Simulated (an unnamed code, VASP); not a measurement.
## Ga4As3N in VASP and in the unnamed code

```
Ga As N
1.0
     4.17182   -5.18942    0.00000
     4.17182    5.18942    0.00000
     0.00000    0.00000    3.20451
Ga As N
4 3 1
Direct
  0.82114 0.82114 0.00000
  0.74724 0.25276 0.50000
  0.25276 0.74724 0.50000
  0.17886 0.17886 0.00000
  0.00000 0.50000 0.00000
  0.50000 0.50000 0.50000
  0.50000 0.00000 0.00000
  0.00000 0.00000 0.50000
```

Alike in both runs: functional PBE; k mesh 4 × 4 × 6; occupations gaussian, width 0.1 eV; no spin polarisation.

The unnamed code relaxed the structure, and its values are those at the end. VASP's run is a single point on that final structure, the one shown.

|  | VASP | unnamed code |
| --- | --- | --- |
| version | VASP 6.6.1 | unnamed code |
| potentials or method | VASP PAW PBE potentials, release 64 (Ga_d, As, N) | scalar-relativistic, plane waves, PAW |
| plane-wave cutoff (eV) | 520 | 420 |
| valence electrons in the cell | 72 | 102 |

VASP gave:

* gap on the k mesh at the Fermi level (eV): none
* pressure (GPa): 0.2
* rms of the force components (eV/Å): 0.008

Task: Which values does the unnamed code return?

Result: gap on the k mesh at the Fermi level (eV): none; pressure (GPa): 0.0; rms of the force components (eV/Å): 0.002.

A gap of «none» marks a metal or a gap that the smearing closes. VASP's potentials hold 72 valence electrons a cell and the unnamed code's 102, so a difference there can come from the potentials and not from the codes.

How long it took:

- unnamed code: 125 s of wall time on 1 thread of an Intel Xeon Platinum 8488C (Sapphire Rapids), started by `dft run input.yaml --threads 1 --pin off --max-ram 2560MiB --backend cpu --events-out ev --progress --plain --runs-dir out`.

Each run was timed once on a host shared with other jobs, which can slow it. The unnamed code's time covers its whole relaxation, of 10 steps. The unnamed code was a development build.
